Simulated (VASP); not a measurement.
Write the native input for VASP 6.6.1 that does the following.

```
Task                   : single point
Functional             : PBE
Potentials or basis    : VASP PAW PBE potentials, release 64 (I, Ca_sv)
Cutoff                 : 500 eV
k mesh                 : 5 × 5 × 4
Occupations            : gaussian, width 0.05 eV
Spin                   : no spin polarisation
Dipole correction      : no
Further INCAR settings : ALGO = Normal; EDIFF = 1e-06; NBANDS = 16
```

The structure of CaI lies in POSCAR:

```
CaI
1.0
    4.1468204634      0.0000000000      0.0000000000
   -2.0734102317      3.5912518662      0.0000000000
    0.0000000000      0.0000000000      4.5762290000
I Ca
1 1
Direct
    0.6598050000      0.3179160000      0.0011040000
   -0.0032010000      0.0061670000      0.5035850000
```

One way to write it, as run:

INCAR

```
SYSTEM = CaI
ALGO = Normal ; EDIFF = 1E-6
ENCUT = 500 ; GGA = PE
GGA_COMPAT = .FALSE. ; ISIF = 2
ISMEAR = 0 ; LASPH = .TRUE.
LCHARG = .TRUE. ; LELF = .TRUE.
LREAL = .FALSE. ; LVHAR = .TRUE.
LWAVE = .FALSE. ; NBANDS = 16
NELM = 120 ; PREC = Accurate
SIGMA = 0.05
```

KPOINTS

```
k-points
0
G
  5 5 4
  0 0 0
```

Potentials or basis: VASP PAW PBE potentials, release 64 (I, Ca_sv).

The run is started by

```console
$ cat potpaw_PBE.64/I/POTCAR potpaw_PBE.64/Ca_sv/POTCAR > POTCAR
$ mpirun -np 1 vasp_std > vasp.out
```

Results of the run:

```
Pressure               : -0.4 GPa
Largest force          : 0.126 eV/Å
Band gap on the k mesh : zero (an odd number of electrons rules out a gap without spin polarisation)
```

Caveat: spin-orbit coupling is left out, which moves the levels of the heavy elements; an odd number of electrons without spin polarisation forces a metal; a magnetic or distorted state may lie lower.

It took 40 s on 1 thread of Intel Xeon 8481C, on a shared host, peak memory 0.21 GiB.
